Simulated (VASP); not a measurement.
Runs of VASP 6.6.1 on CsSnI3. The structure is that of space group Pm-3m (No. 221), or close to it. The cells are those of the table. 

| task | level | potentials or basis | cell | k mesh | cutoff (eV) | smearing | grid for exact exchange (PRECFOCK) | share of exact exchange | screening parameter | gap on the mesh (eV) | pressure (GPa) | relaxed volume (Å³/atom) |
| --- | --- | --- | --- | --- | --- | --- | --- | --- | --- | --- | --- | --- |
| relaxation of cell and atoms | r2SCAN | VASP PAW PBE potentials, release 64 (Cs_sv, Sn_d, I) | relaxed from a = 6.298 Å, 5 atoms | 4 × 4 × 4 | 600 | fermi-dirac 0.02 eV | - | - | - | 0.51 | 0.0 | (b) |
| relaxation of cell and atoms | LDA | VASP PAW LDA potentials, release 64 (Cs_sv, Sn_d, I) | relaxed from a = 6.298 Å, 5 atoms | 4 × 4 × 4 | 600 | fermi-dirac 0.02 eV | - | - | - | none | 0.0 | 44.30 |
| single point | HSE06 | VASP PAW PBE potentials, release 64 (Cs_sv, Sn_d, I) | a = 6.241 Å, 5 atoms | 2 × 2 × 2 | 520 | gaussian 0.01 eV | Fast | 0.25 | 0.2079 1/Å | (a) | 1.4 | - |
| single point | PBE0 | VASP PAW PBE potentials, release 64 (Cs_sv, Sn_d, I) | a = 6.241 Å, 5 atoms | 2 × 2 × 2 | 520 | gaussian 0.01 eV | Fast | 0.25 | - | 1.59 | 1.2 | - |

Alike in all rows: no spin polarisation.

Task: Estimate the missing entries.

Result: (a) 0.85; (b) 48.66.

Caveats: some runs use coarse meshes; spin-orbit coupling is left out, which moves the levels of the heavy elements; the PAW data sets were made with another functional, which shifts forces and pressure a little (at least some runs); semilocal functionals underestimate gaps, and a narrow one can read as zero (at least some runs).

A k mesh can miss the band edges, and the runs leave out spin-orbit coupling on Cs, I, Sn.

A gap of «none» marks levels without a gap at the run's occupations.

Wall time of the runs with 5 atoms in the input: LDA cell relaxation, 2.1 min; PBE0 single point, 2.9 min; HSE06 single point, 3 min; r2SCAN cell relaxation, 30 min. They ran on one MPI rank of Intel Xeon 6975P-C (Granite Rapids) or Intel Xeon 8259CL. Launch command: `mpirun -np 1 vasp_std > vasp.out`. This isn't a like-for-like benchmark. The hosts were shared with other jobs.
